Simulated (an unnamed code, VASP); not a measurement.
**SnSe2 in VASP and in the unnamed code**

```
Sn Se
1.0
     3.68179    0.00000    0.00000
    -1.84089    3.32137    0.00000
     0.00000    0.00000   30.06503
Sn Se
1 2
Direct
  0.00000 0.00000 0.29935
  0.33186 0.66371 0.35250
  0.66814 0.33629 0.24620
```

Change from the starting cell: uniaxial_x strain -4.0%.

Alike in both runs: task single point; functional HSE06; k mesh 6 × 6 × 1; no spin polarisation.

|  | VASP | unnamed code |
| --- | --- | --- |
| version | VASP 6.6.1 | unnamed code |
| potentials or method | VASP PAW PBE potentials, release 64 (Sn_d, Se) | plane waves, PAW |
| plane-wave cutoff (eV) | 400 | 420 |
| occupations | gaussian, width 0.01 eV | fixed |
| valence electrons in the cell | 26 | 46 |

VASP gave:

| Item | Value |
| --- | --- |
| gap on the k mesh at the Fermi level (eV) | 1.18 |
| rms of the force components (eV/Å) | 0.079 |

Task: Estimate the unnamed code's values.

Result: gap on the k mesh at the Fermi level (eV): 1.17; rms of the force components (eV/Å): 0.072.

Atom by atom the forces differ by 0.007 eV/Å (rms over components). VASP's potentials hold 26 valence electrons a cell and the unnamed code's 46, so a difference there can come from the potentials and not from the codes. The unnamed code's warnings: stress exchange threshold loose, stress scf threshold loose.

Cost of the runs:

- unnamed code: 31 s of wall time on 1 NVIDIA H100 GPU, with 2 threads of an AMD EPYC 7R13 (Zen 3).

Each run was timed once on a host shared with other jobs, which can slow it. A time includes anything else that the run computed. The unnamed code was a development build.
